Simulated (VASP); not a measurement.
# Si (Pccm) in VASP: further runs

Aim: see how the results for Si move with the level of theory and the settings. Levels: revPBE, PBE. Tasks: single point, relaxation of cell and atoms.

Everything below comes from runs of VASP 6.6.1. Logs are shortened: lines on timing, memory, paths and dates and some standing lists are left out, and cuts for length are marked.

## 1. The cell of the first run

The structure is orthorhombic, space group Pccm (No. 49). The conventional cell has a = 3.887 Å, b = 4.060 Å, c = 6.974 Å, α = 90.00°, β = 90.00°, γ = 90.00°. Within 3.2 Å of Si (site symmetry 222) lie 4 Si at 2.39 Å. Within 3.4 Å of Si (site symmetry m) lie 8 Si at 2.39 to 3.39 Å.

## 2. Single point, revPBE

INCAR

```
  PREC = Accurate
  ENCUT = 520
  EDIFF = 1E-6
  ISMEAR = 0
  SIGMA = 0.1
  LREAL = False
  LASPH = True
  NELM = 60
  ALGO = Normal
  ISIF = 2
  LWAVE = False
  LCHARG = True
  GGA = RE
  LELF = True
  LVHAR = True
  NBANDS = 21
```

KPOINTS

```
Automatic mesh
0
Gamma
  10 10 6
```

POSCAR

```
Si
1.0
    3.8867640409      0.0000000000      0.0000000000
    0.0000000000      4.0603223545      0.0000000000
    0.0000000000      0.0000000000      6.9743867463
Si
6
Direct
    0.0000000000      0.5000000000      0.2500000000
    0.0000000000      0.5000000000      0.7500000000
    0.2480783163      0.8256026290      0.5000000000
    0.7519216837      0.1743973710      0.5000000000
    0.7519216837      0.8256026290      0.0000000000
    0.2480783163      0.1743973710      0.0000000000
```

Potentials or basis: VASP PAW PBE potentials, release 64 (Si).

Launch:

```sh
> cat potpaw_PBE.64/Si/POTCAR > POTCAR
> mpirun -np 1 vasp_std > vasp.out
```

OUTCAR:

```text
PREC = Accurate
   ENCUT = 520
   EDIFF = 1E-6
   ISMEAR = 0
   LREAL = False
   LASPH = True
   NELM = 60
   ISIF = 2
   GGA = RE

 ion  position               nearest neighbor table
   1  0.000  0.500  0.250-   3 2.39   4 2.39   5 2.39   6 2.39
   2  0.000  0.500  0.750-   3 2.39   4 2.39   5 2.39   6 2.39
   3  0.248  0.826  0.500-   1 2.39   2 2.39   4 2.39   4 2.42
   4  0.752  0.174  0.500-   1 2.39   2 2.39   3 2.39   3 2.42
   5  0.752  0.826  0.000-   1 2.39   2 2.39   6 2.39   6 2.42
   6  0.248  0.174  0.000-   1 2.39   2 2.39   5 2.39   5 2.42

  LATTYP: Found a simple orthorhombic cell.
 ALAT       =     3.8867640409
 B/A-ratio  =     1.0446536789
 C/A-ratio  =     1.7943941729

  Lattice vectors:

 A1 = (   3.8867640409,   0.0000000000,   0.0000000000)
 A2 = (   0.0000000000,   4.0603223545,   0.0000000000)
 A3 = (   0.0000000000,   0.0000000000,   6.9743867463)

Analysis of symmetry for initial positions (statically):
=====================================================================
 Subroutine PRICEL returns:
 Original cell was already a primitive cell.

 Routine SETGRP: Setting up the symmetry group for a
 simple orthorhombic supercell.

 Subroutine GETGRP returns: Found  8 space group operations
 (whereof  4 operations were pure point group operations)
 out of a pool of  8 trial point group operations.

The static configuration has the point symmetry C_2h.
 The point group associated with its full space group is D_2h.

Analysis of symmetry for dynamics (positions and initial velocities):
=====================================================================
 Subroutine PRICEL returns:
 Original cell was already a primitive cell.

 Routine SETGRP: Setting up the symmetry group for a
 simple orthorhombic supercell.

 Subroutine GETGRP returns: Found  8 space group operations
 (whereof  4 operations were pure point group operations)
 out of a pool of  8 trial point group operations.

The dynamic configuration has the point symmetry C_2h.
 The point group associated with its full space group is D_2h.

 Subroutine INISYM returns: Found  8 space group operations
 (whereof  4 operations are pure point group operations),
 and found     1 'primitive' translations

----------------------------------------------------------------------------------------

                                     Primitive cell

  volume of cell :     110.0664

  direct lattice vectors                    reciprocal lattice vectors
     3.886764041  0.000000000  0.000000000     0.257283434  0.000000000  0.000000000
     0.000000000  4.060322355  0.000000000     0.000000000  0.246285864  0.000000000
     0.000000000  0.000000000  6.974386746     0.000000000  0.000000000  0.143381782

  length of vectors
     3.886764041  4.060322355  6.974386746     0.257283434  0.246285864  0.143381782

  position of ions in fractional coordinates (direct lattice)
     0.000000000  0.500000000  0.250000000
     0.000000000  0.500000000  0.750000000
     0.248078316  0.825602629  0.500000000
     0.751921684  0.174397371  0.500000000
     0.751921684  0.825602629  0.000000000
     0.248078316  0.174397371  0.000000000

  ion indices of the primitive-cell ions
   primitive index   ion index
                 1           1
                 2           2
                 3           3
                 4           4
                 5           5
                 6           6

----------------------------------------------------------------------------------------

 KPOINTS: Automatic mesh

Automatic generation of k-mesh.
 Grid dimensions read from file:
 generate k-points for:   10   10    6

 Generating k-lattice:

  Cartesian coordinates                     Fractional coordinates (reciprocal lattice)
     0.025728343  0.000000000  0.000000000     0.100000000  0.000000000  0.000000000
     0.000000000  0.024628586  0.000000000     0.000000000  0.100000000  0.000000000
     0.000000000  0.000000000  0.023896964     0.000000000  0.000000000  0.166666667

  Length of vectors
     0.025728343  0.024628586  0.023896964

  Shift w.r.t. Gamma in fractional coordinates (k-lattice)
     0.000000000  0.000000000  0.000000000

 Subroutine IBZKPT returns following result:
 ===========================================

 Found    144 irreducible k-points:

 Following reciprocal coordinates:
            Coordinates               Weight
  0.000000  0.000000  0.000000      1.000000
  0.100000  0.000000  0.000000      2.000000
  0.200000  0.000000  0.000000      2.000000
  0.300000  0.000000  0.000000      2.000000
  0.400000  0.000000  0.000000      2.000000
  0.500000  0.000000  0.000000      1.000000
[... 16 lines left out ...]
  0.400000  0.300000  0.000000      4.000000
  0.500000  0.300000  0.000000      2.000000
 [... further k-points ...]
   k-points           NKPTS =    144   k-points in BZ     NKDIM =    144   number of bands    NBANDS=     21
   number of dos      NEDOS =    301   number of ions     NIONS =      6
   total plane-waves  NPLWV =  48600
   dimension x,y,z NGX =    30 NGY =   30 NGZ =   54
   dimension x,y,z NGXF=    60 NGYF=   60 NGZF=  108
   ions per type =               6
   NGX,Y,Z   is equivalent  to a cutoff of  12.83, 12.28, 12.87 a.u.
   NGXF,Y,Z  is equivalent  to a cutoff of  25.66, 24.57, 25.74 a.u.
 SYSTEM =  unknown system
   PREC   = accura    normal or accurate (medium, high low for compatibility)
   ISTART =      0    job   : 0-new  1-cont  2-samecut
   ICHARG =      2    charge: 1-file 2-atom 10-const
   ISPIN  =      1    spin polarized calculation?
   LNONCOLLINEAR =      F non collinear calculations
   LSORBIT =      F    spin-orbit coupling
   LASPH  =      T    aspherical Exc in radial PAW
   ENCUT  =  520.0 eV  38.22 Ry    6.18 a.u.   7.23  7.55 12.97*2*pi/ulx,y,z
   NELM   =     60;   NELMIN=  2; NELMDL= -5     # of ELM steps
   EDIFF  = 0.1E-05   stopping-criterion for ELM
   LREAL  =      F    real-space projection
   EDIFFG = 0.1E-04   stopping-criterion for IOM
   NSW    =      0    number of steps for IOM
   IBRION =     -1    ionic relax: 0-MD 1-quasi-New 2-CG
   NFREE  =      0    steps in history (QN), initial steepest desc. (CG)
   ISIF   =      2    stress and relaxation
   ISYM   =      2    0-nonsym 1-usesym 2-fastsym
   POTIM  = 0.5000    time-step for ionic-motion
   TEBEG  =    0.0;   TEEND  =   0.0 temperature during run
   PSTRESS=    0.0 pullay stress
   NELECT =      24.0000    total number of electrons
   NUPDOWN=      -1.0000    fix difference up-down
   EMIN   =  10.00;   EMAX   =-10.00  energy-range for DOS
   EFERMI =   0.00;   METHOD = LEGACY
   ISMEAR =     0;   SIGMA  =   0.10  broadening in eV -4-tet -1-fermi 0-gaus
   EFERMI_NEDOS =   21; number of points for ismear=-14 and -15
   IALGO  =     38    algorithm
   IMIX   =      4    mixing-type and parameters
     AMIX     =   0.40;   BMIX     =  1.00
     AMIX_MAG =   1.60;   BMIX_MAG =  1.00
  volume/ion in A,a.u.               =      18.34       123.79
  Fermi-wavevector in a.u.,A,eV,Ry     =   0.985357  1.862055 13.210287  0.970929
  Thomas-Fermi vector in A             =   2.116658
   LORBIT       =      0    0 simple, 1 ext, 2 COOP (PROOUT), +10 PAW based schemes
   GGA     = RE    functional components
   LHFCALC =     F    Hartree Fock is set to
   AEXX    =    0.0000 exact exchange contribution
   IVDW    =     0    specifies the selected vdW correction
   LEPSILON=     F    determine dielectric tensor
   LRPA    =     F    only Hartree local field effects (RPA)
 non-spin polarized calculation
 Gauss-broadening in eV      SIGMA  =   0.10
  energy-cutoff  :      520.00
  volume of cell :      110.07
 maximum number of plane-waves:      2993
 NGX is ok and might be reduce to    30

 number of electron      23.9999998 magnetization

 Free energy of the ion-electron system (eV)
  ---------------------------------------------------
  ext. energy  EPLUGINS =         0.00000000
  ---------------------------------------------------
  free energy    TOTEN  =       -29.73868066 eV

  energy without entropy =      -29.73731657  energy(sigma->0) =      -29.73799862

 E-fermi :   7.2456     XC(G=0):  -9.9454

 val. band max:        7.2030274318   @ k =   0.0000   0.4000   0.0000
 cond. band min:       7.2790376087   @ k =   0.0000   0.4000   0.1667
 fundamental gap:      0.0760101769
 Fermi energy:         7.2456265894

 k-point     1 :       0.0000    0.0000    0.0000
  band No.  band energies     occupation
      1      -5.6317      2.00000
      2      -3.5416      2.00000
      3      -1.8449      2.00000
      4       1.8547      2.00000
      5       2.3427      2.00000
      6       2.9610      2.00000
[... 13 lines left out ...]
     20      12.6063      0.00000
     21      12.6083      0.00000

 k-point     2 :       0.1000    0.0000    0.0000
  band No.  band energies     occupation
      1      -5.5499      2.00000
      2      -3.4550      2.00000
      3      -1.7782      2.00000
      4       1.4142      2.00000
      5       2.2051      2.00000
      6       2.8167      2.00000
[... 13 lines left out ...]
     20      12.1885      0.00000
     21      12.4130      0.00000

 k-point     3 :       0.2000    0.0000    0.0000
  band No.  band energies     occupation
      1      -5.3101      2.00000
      2      -3.1984      2.00000
      3      -1.5878      2.00000
      4       0.3692      2.00000
      5       1.6563      2.00000
      6       2.9365      2.00000
[... 13 lines left out ...]
     20      11.6094      0.00000
     21      11.8048      0.00000
[... 457 lines left out ...]
 k-point    23 :       0.4000    0.3000    0.0000
  band No.  band energies     occupation
      1      -3.7916      2.00000
      2      -1.6008      2.00000
      3      -1.2276      2.00000
      4      -0.4690      2.00000
      5      -0.4576      2.00000
      6       1.0882      2.00000
[... 13 lines left out ...]
     20      12.8893      0.00000
     21      13.4252      0.00000

 k-point    24 :       0.5000    0.3000    0.0000
  band No.  band energies     occupation
      1      -3.5752      2.00000
      2      -1.4561      2.00000
      3      -1.2185      2.00000
      4      -0.6714      2.00000
      5      -0.3525      2.00000
      6       0.8919      2.00000
[... 13 lines left out ...]
     20      12.8314      0.00000
     21      13.3029      0.00000

 [... further k-points ...]

------------------------ aborting loop because EDIFF is reached ----------------------------------------

  FORCE on cell =-STRESS in cart. coord.  units (eV):
  Direction    XX          YY          ZZ          XY          YZ          ZX
  --------------------------------------------------------------------------------------
  -------------------------------------------------------------------------------------
  Total       -0.1455235     -0.1504950     -0.1535384     -0.0000000      0.0000000      0.0000000
  in kB       -2.1183076     -2.1906748     -2.2349767     -0.0000000      0.0000000      0.0000000
  external PRESSURE =      -2.1813197 kB  Pullay stress =       0.0000000 kB

 VOLUME and BASIS-vectors are now :
 -----------------------------------------------------------------------------
  energy-cutoff  :      520.00
  volume of cell :      110.07
      direct lattice vectors                 reciprocal lattice vectors
     3.886764041  0.000000000  0.000000000     0.257283434  0.000000000  0.000000000
     0.000000000  4.060322355  0.000000000     0.000000000  0.246285864  0.000000000
     0.000000000  0.000000000  6.974386746     0.000000000  0.000000000  0.143381782

 POSITION                                       TOTAL-FORCE (eV/Angst)
 -----------------------------------------------------------------------------------
      0.00000      2.03016      1.74360         0.000000      0.000000      0.000000
      0.00000      2.03016      5.23079         0.000000      0.000000      0.000000
      0.96422      3.35221      3.48719        -0.009914     -0.000090      0.000000
      2.92254      0.70811      3.48719         0.009914      0.000090     -0.000000
      2.92254      3.35221      0.00000         0.009914     -0.000090     -0.000000
      0.96422      0.70811      0.00000        -0.009914      0.000090      0.000000
 -----------------------------------------------------------------------------------
    total drift:                                0.000000     -0.000000      0.000000

  FREE ENERGIE OF THE ION-ELECTRON SYSTEM (eV)
  ---------------------------------------------------
  free  energy   TOTEN  =       -29.7386806627 eV

  energy  without entropy=      -29.7373165737  energy(sigma->0) =      -29.73799862
```

It took 2.4 min on 1 thread of AMD EPYC 9R45 (Zen 5), shared host; peak memory 0.32 GiB.

Results:

```
Free energy            : -29.7387 eV
Pressure               : -0.2 GPa
Largest force          : 0.010 eV/Å
Band gap on the k mesh : zero (bands 12 and 13 overlap by 0.24 eV)
```

Forces on the atoms (eV/Å):
```
Si   0.000  0.000  0.000
Si   0.000  0.000  0.000
Si  -0.010  0.000  0.000
Si   0.010  0.000  0.000
Si   0.010  0.000  0.000
Si  -0.010  0.000  0.000
```

Levels at points of the mesh, in eV from the Fermi level:
```csv
k point,band 9,band 10,band 11,band 12,band 13,band 14,band 15,band 16
"(0.00, 0.00, 0.00)",-2.36,-1.62,-1.61,-0.74,0.06,0.51,0.79,0.89
"(0.50, 0.00, 0.00)",-1.99,-1.62,-1.57,-1.24,0.52,0.71,1.13,1.50
"(0.00, 0.50, 0.00)",-1.31,-1.14,-0.90,-0.29,0.13,0.64,1.58,2.07
"(0.50, 0.50, 0.00)",-4.42,-3.75,-3.01,-2.27,0.72,2.50,2.68,3.21
"(0.00, 0.00, 0.50)",-2.29,-2.29,-1.78,-1.78,1.96,1.96,2.49,2.49
"(0.50, 0.00, 0.50)",-2.47,-2.47,-2.21,-2.21,0.74,0.74,0.94,0.94
"(0.00, 0.50, 0.50)",-1.87,-1.87,-0.92,-0.92,0.40,0.40,1.03,1.03
"(0.50, 0.50, 0.50)",-3.59,-3.59,-2.23,-2.23,0.48,0.48,0.69,0.69
```

Caveat: semilocal functionals underestimate gaps, and a narrow one can read as zero; the PAW data sets were made with another functional, which shifts forces and pressure a little.

## 3. Relaxation of cell and atoms, PBE

This run uses another cell than the first one, of 18.04 Å³/atom.

INCAR

```
SYSTEM = Si
PREC = Accurate ; ENCUT = 600
EDIFF = 1E-6 ; ISMEAR = 0
SIGMA = 0.1 ; LREAL = .FALSE.
LASPH = .TRUE. ; NELM = 60
ALGO = Normal ; ISIF = 3
LWAVE = .FALSE. ; LCHARG = .FALSE.
GGA = PE ; IBRION = 2
NSW = 100 ; EDIFFG = -0.01
```

KPOINTS

```
Automatic mesh
0
G
  10 10 6
  0 0 0
```

POSCAR

```
Si
1.0
    3.8852203283      0.0000000000      0.0000000000
    0.0000000000      3.9993999525      0.0000000000
    0.0000000000      0.0000000000      6.9678001804
Si
6
Direct
    0.0000000000      0.5000000000      0.2500000000
    0.0000000000      0.5000000000      0.7500000000
    0.2500706052      0.8242857646      0.5000000000
    0.7499293948      0.1757142354      0.5000000000
    0.7499293948      0.8242857646      0.0000000000
    0.2500706052      0.1757142354      0.0000000000
```

Potentials or basis: VASP PAW PBE potentials, release 64 (Si).

Launch:

```sh
> cat potpaw_PBE.64/Si/POTCAR > POTCAR
> mpirun -np 1 vasp_std > vasp.out
```

It took 5.6 min on 1 thread of AMD EPYC 9R45 (Zen 5), shared host; peak memory 0.35 GiB.

Results (log left out):

| Quantity | Value |
| --- | --- |
| Free energy | -31.0771 eV |
| Relaxed volume | 18.10 Å³/atom |
| Relaxed cell | a = 3.869 Å, b = 4.041 Å, c = 6.946 Å, α = 90.00°, β = 90.00°, γ = 90.00° |
| Space group after relaxing (to 0.1 Å) | Pccm (No. 49) |
| Energy gained by relaxing | 1.1 meV/atom |
| Ionic steps | 6 |
| Pressure after relaxing | 0.0 GPa |
| Band gap on the k mesh | zero (bands 12 and 13 overlap by 0.29 eV) |

Step by step:
```csv
step,energy change (eV),largest force (eV/Å),pressure (GPa),volume (Å³)
1,0.0000,0.0614,0.10,108.27
2,-0.0053,0.0435,0.05,108.45
3,-0.0061,0.0394,0.03,108.54
4,-0.0063,0.0095,-0.02,108.62
5,-0.0063,0.0106,-0.01,108.61
6,-0.0063,0.0015,0.02,108.60
```

Final structure:
```
CELL_PARAMETERS angstrom
3.86918 0.00000 0.00000
0.00000 4.04120 0.00000
0.00000 0.00000 6.94555
ATOMIC_POSITIONS crystal
Si 0.00000 0.50000 0.25000
Si 0.00000 0.50000 0.75000
Si 0.24872 0.82545 0.50000
Si 0.75128 0.17455 0.50000
Si 0.75128 0.82545 0.00000
Si 0.24872 0.17455 0.00000
```

Levels at points of the mesh, in eV from the Fermi level:
| k point | band 8 | band 9 | band 10 | band 11 | band 12 | band 13 | band 14 | band 15 | band 16 |
| --- | --- | --- | --- | --- | --- | --- | --- | --- | --- |
| (0.00, 0.00, 0.00) | -2.80 | -2.37 | -1.61 | -1.60 | -0.74 | 0.05 | 0.52 | 0.80 | 0.89 |
| (0.50, 0.00, 0.00) | -3.09 | -1.99 | -1.60 | -1.56 | -1.22 | 0.53 | 0.73 | 1.13 | 1.54 |
| (0.00, 0.50, 0.00) | -1.69 | -1.30 | -1.13 | -0.88 | -0.29 | 0.15 | 0.68 | 1.57 | 2.11 |
| (0.50, 0.50, 0.00) | -5.61 | -4.45 | -3.79 | -3.04 | -2.30 | 0.72 | 2.53 | 2.73 | 3.27 |
| (0.00, 0.00, 0.50) | -4.02 | -2.30 | -2.30 | -1.78 | -1.78 | 1.98 | 1.98 | 2.51 | 2.51 |
| (0.50, 0.00, 0.50) | -2.88 | -2.48 | -2.48 | -2.20 | -2.20 | 0.72 | 0.72 | 0.95 | 0.95 |
| (0.00, 0.50, 0.50) | -3.66 | -1.87 | -1.87 | -0.91 | -0.91 | 0.42 | 0.42 | 1.02 | 1.02 |
| (0.50, 0.50, 0.50) | -5.39 | -3.60 | -3.60 | -2.23 | -2.23 | 0.46 | 0.46 | 0.68 | 0.68 |

Caveat: semilocal functionals underestimate gaps, and a narrow one can read as zero.

The gap in the log of VASP goes by the Fermi energy; the results here count the filled bands.